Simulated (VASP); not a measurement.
A run of VASP 6.6.1:

INCAR

```
ALGO = Normal
EDIFF = 1E-6
EDIFFG = -0.025
ENCUT = 520
GGA = PE
IBRION = 2
ISIF = 2
ISMEAR = 0
ISPIN = 2
LASPH = T
LCHARG = F
LORBIT = 11
LREAL = Auto
LUSENCCL = F
LWAVE = F
MAGMOM = 0.25 0 0 0 0 0 0 0 0 0 0 0 0 0 0 0 0 0 0.25 0 0 0 0.25 0 0 0 0 0 0.25 0 0 0 0 0 0 0 0 0 0 0 0 0 0 0 0 0 0 0 0 0 0 0 0 0 0 0 0 0 0 0 0 0 0 0 0 0 0 0 0 0 0
NELM = 150
NSW = 65
PREC = Accurate
SIGMA = 0.01
```

Contents of KPOINTS:

```
k-points
0
Gamma
  1 1 1
```

File POSCAR:

```
Ga36N35
1.0
    4.8275562240     -8.3615726561      0.0000000000
    4.8275562238      8.3615726562      0.0000000000
    0.0000000000      0.0000000000     10.4863368189
Ga N
36 35
Direct
    0.7777777778      0.2222222222      0.2495674315
    0.7777777778      0.2222222222      0.7495674315
    0.4444444444      0.2222222222      0.2495674315
    0.4444444444      0.2222222222      0.7495674315
    0.1111111111      0.2222222222      0.2495674315
    0.1111111111      0.2222222222      0.7495674315
    0.7777777778      0.5555555556      0.2495674315
    0.7777777778      0.5555555556      0.7495674315
    0.4444444444      0.5555555556      0.2495674315
    0.4444444444      0.5555555556      0.7495674315
    0.1111111111      0.5555555556      0.2495674315
    0.1111111111      0.5555555556      0.7495674315
    0.7777777778      0.8888888889      0.2495674315
    0.7777777778      0.8888888889      0.7495674315
    0.4444444444      0.8888888889      0.2495674315
    0.4444444444      0.8888888889      0.7495674315
    0.1111111111      0.8888888889      0.2495674315
    0.1111111111      0.8888888889      0.7495674315
    0.5555555556      0.1111111111      0.4995674315
    0.5555555556      0.1111111111      0.9995674315
    0.2222222222      0.1111111111      0.4995674315
    0.2222222222      0.1111111111      0.9995674315
    0.8888888889      0.1111111111      0.4995674315
    0.8888888889      0.1111111111      0.9995674315
    0.5555555556      0.4444444444      0.4995674315
    0.5555555556      0.4444444444      0.9995674315
    0.2222222222      0.4444444444      0.4995674315
    0.2222222222      0.4444444444      0.9995674315
    0.8888888889      0.4444444444      0.4995674315
    0.8888888889      0.4444444444      0.9995674315
    0.5555555556      0.7777777778      0.4995674315
    0.5555555556      0.7777777778      0.9995674315
    0.2222222222      0.7777777778      0.4995674315
    0.2222222222      0.7777777778      0.9995674315
    0.8888888889      0.7777777778      0.4995674315
    0.8888888889      0.7777777778      0.9995674315
    0.7777777778      0.2222222222      0.9379325685
    0.4444444444      0.2222222222      0.4379325685
    0.4444444444      0.2222222222      0.9379325685
    0.1111111111      0.2222222222      0.4379325685
    0.1111111111      0.2222222222      0.9379325685
    0.7777777778      0.5555555556      0.4379325685
    0.7777777778      0.5555555556      0.9379325685
    0.4444444444      0.5555555556      0.4379325685
    0.4444444444      0.5555555556      0.9379325685
    0.1111111111      0.5555555556      0.4379325685
    0.1111111111      0.5555555556      0.9379325685
    0.7777777778      0.8888888889      0.4379325685
    0.7777777778      0.8888888889      0.9379325685
    0.4444444444      0.8888888889      0.4379325685
    0.4444444444      0.8888888889      0.9379325685
    0.1111111111      0.8888888889      0.4379325685
    0.1111111111      0.8888888889      0.9379325685
    0.5555555556      0.1111111111      0.1879325685
    0.5555555556      0.1111111111      0.6879325685
    0.2222222222      0.1111111111      0.1879325685
    0.2222222222      0.1111111111      0.6879325685
    0.8888888889      0.1111111111      0.1879325685
    0.8888888889      0.1111111111      0.6879325685
    0.5555555556      0.4444444444      0.1879325685
    0.5555555556      0.4444444444      0.6879325685
    0.2222222222      0.4444444444      0.1879325685
    0.2222222222      0.4444444444      0.6879325685
    0.8888888889      0.4444444444      0.1879325685
    0.8888888889      0.4444444444      0.6879325685
    0.5555555556      0.7777777778      0.1879325685
    0.5555555556      0.7777777778      0.6879325685
    0.2222222222      0.7777777778      0.1879325685
    0.2222222222      0.7777777778      0.6879325685
    0.8888888889      0.7777777778      0.1879325685
    0.8888888889      0.7777777778      0.6879325685
```

Potentials or basis: VASP PAW PBE potentials, release 64 (Ga_d, N).

Command:

```sh
$ cat potpaw_PBE.64/Ga_d/POTCAR potpaw_PBE.64/N/POTCAR > POTCAR
$ mpirun -np 1 vasp_gam > vasp.out
```

Hardware: 1 × NVIDIA H100 80GB with 1 thread of AMD EPYC 7R13 Processor (Zen 3), on a shared host.

Problem. Estimate the wall time of this run.

Solution. Run time: 42 min on 1 × NVIDIA H100 80GB with 1 thread of AMD EPYC 7R13 Processor (Zen 3), on a shared host, peak memory 1.9 GiB. Counts: scf iterations 120, k points 1, ion steps 14.
